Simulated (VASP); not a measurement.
AcAs: relaxation of shape and atoms at fixed volume with PBE

The system is AcAs.

```
CELL_PARAMETERS angstrom
4.38526 0.00000 0.00000
-2.19263 3.79775 0.00000
0.00000 0.00000 4.02355
ATOMIC_POSITIONS crystal
Ac 0.00000 0.00000 0.00000
As 0.66667 0.33333 0.50000
```

```
Program                : VASP 6.6.1
Task                   : relaxation of shape and atoms at fixed volume
Functional             : PBE
Potentials or basis    : VASP PAW PBE potentials, release 64 (Ac, As)
Cutoff                 : 600 eV
k mesh                 : 10 × 10 × 8
Occupations            : gaussian, width 0.05 eV
Spin                   : no spin polarisation
Dipole correction      : no
Further INCAR settings : ALGO = Fast; EDIFF = 1e-06; IBRION = 2; EDIFFG = -0.01; NSW = 60; ISIF = 4
```

- Energy gained by relaxing: 0.0 meV/atom
- Ionic steps: 2
- Pressure after relaxing: 0.0 GPa
- Band gap on the k mesh: 0.14 eV (least direct gap 0.19 eV)

Final structure:
```
Ac As
1.0
     4.38817    0.00000    0.00000
    -2.19408    3.80026    0.00000
     0.00000    0.00000    4.01822
Ac As
1 1
Direct
  0.00000 0.00000 0.00000
  0.66667 0.33333 0.50000
```

Levels at points of the mesh, in eV from the valence-band top:
```
           k point  band 4  band 5  band 6  band 7  band 8  band 9  band 10  band 11  band 12
(0.00, 0.00, 0.00)  -14.56  -10.04   -1.05   -1.05   -0.12    0.33     1.32     3.80     3.80
(0.50, 0.00, 0.00)  -14.48   -9.02   -3.03   -0.78   -0.32    0.14     3.74     4.03     4.28
(0.00, 0.00, 0.50)  -14.64   -8.61   -3.72   -0.73   -0.73    1.95     1.95     3.01     3.02
(0.50, 0.00, 0.50)  -14.75   -9.27   -2.38   -1.67   -1.62    1.76     3.65     4.58     5.14
```

Run time: 110 s on 1 thread of Intel(R) Xeon(R) Platinum 8488C (Sapphire Rapids), with other jobs on the host, peak memory 0.29 GiB.

Caveat: spin-orbit coupling is left out, which moves the levels of the heavy elements. A k mesh can miss the band edges.
